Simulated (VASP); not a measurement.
Write the native input for VASP 6.6.1 that does the following.

```
Task                               : single point
Functional                         : HSE06
Potentials or basis                : VASP PAW PBE potentials, release 64 (Be, Te)
Cutoff                             : 520 eV
k mesh                             : 6 × 6 × 6
Occupations                        : gaussian, width 0.01 eV
Spin                               : no spin polarisation
Dipole correction                  : no
Grid for exact exchange (PRECFOCK) : Normal
Further INCAR settings             : ALGO = Normal; EDIFF = 1e-06; NBANDS = 11
Share of exact exchange            : 0.25
Screening parameter                : 0.2079 1/Å
```

The system is BeTe.

```
Be Te
1.0
     0.00000    2.74376    2.89093
     2.74376    0.00000    2.89093
     2.74376    2.74376    0.00000
Be Te
1 1
Direct
  0.00000 0.00000 0.00000
  0.25000 0.25000 0.25000
```

This cell differs from its parent crystal: epitaxial xy strain -3.0%.

The input as run:

POSCAR

```
BeTe
1.0
    0.0000000000      2.7437649167      2.8909264501
    2.7437649167      0.0000000000      2.8909264501
    2.7437649167      2.7437649167      0.0000000000
Be Te
1 1
Direct
    0.0000000000      0.0000000000      0.0000000000
    0.2500000000      0.2500000000      0.2500000000
```

INCAR.step1

```
  ALGO = Normal
  EDIFF = 1E-5
  ENCUT = 520
  GGA = PE
  ISIF = 2
  ISMEAR = 0
  LASPH = True
  LREAL = False
  LWAVE = True
  NBANDS = 11
  NELM = 80
  PREC = Accurate
  SIGMA = 0.01
```

INCAR.step2

```
  ALGO = Normal
  EDIFF = 1E-6
  ENCUT = 520
  GGA = PE
  HFSCREEN = 0.2079
  ISIF = 2
  ISMEAR = 0
  ISTART = 1
  LASPH = True
  LCHARG = True
  LELF = True
  LHFCALC = True
  LREAL = False
  LVHAR = True
  LWAVE = False
  NBANDS = 11
  NELM = 80
  PREC = Accurate
  PRECFOCK = Normal
  SIGMA = 0.01
```

KPOINTS

```
k-points
0
Gamma
  6 6 6
```

Potentials or basis: VASP PAW PBE potentials, release 64 (Be, Te).

The run is started by

```sh
$ cat potpaw_PBE.64/Be/POTCAR potpaw_PBE.64/Te/POTCAR > POTCAR
$ cp INCAR.step1 INCAR
$ mpirun -np 1 vasp_std > vasp.out
$ cp INCAR.step2 INCAR
$ mpirun -np 1 vasp_std > vasp.out
```

It gave:

```
Pressure               : 1.5 GPa
Band gap on the k mesh : 2.34 eV (least direct gap 4.32 eV)
```

Caveat: the cell differs from its parent crystal (epitaxial xy strain -3.0%); the PAW data sets were made with another functional, which shifts forces and pressure a little; spin-orbit coupling is left out, which moves the levels of the heavy elements.

Run time: 42 min on 1 thread of Oxide Virtual Turin-like Processor (shared host), peak memory 0.27 GiB.
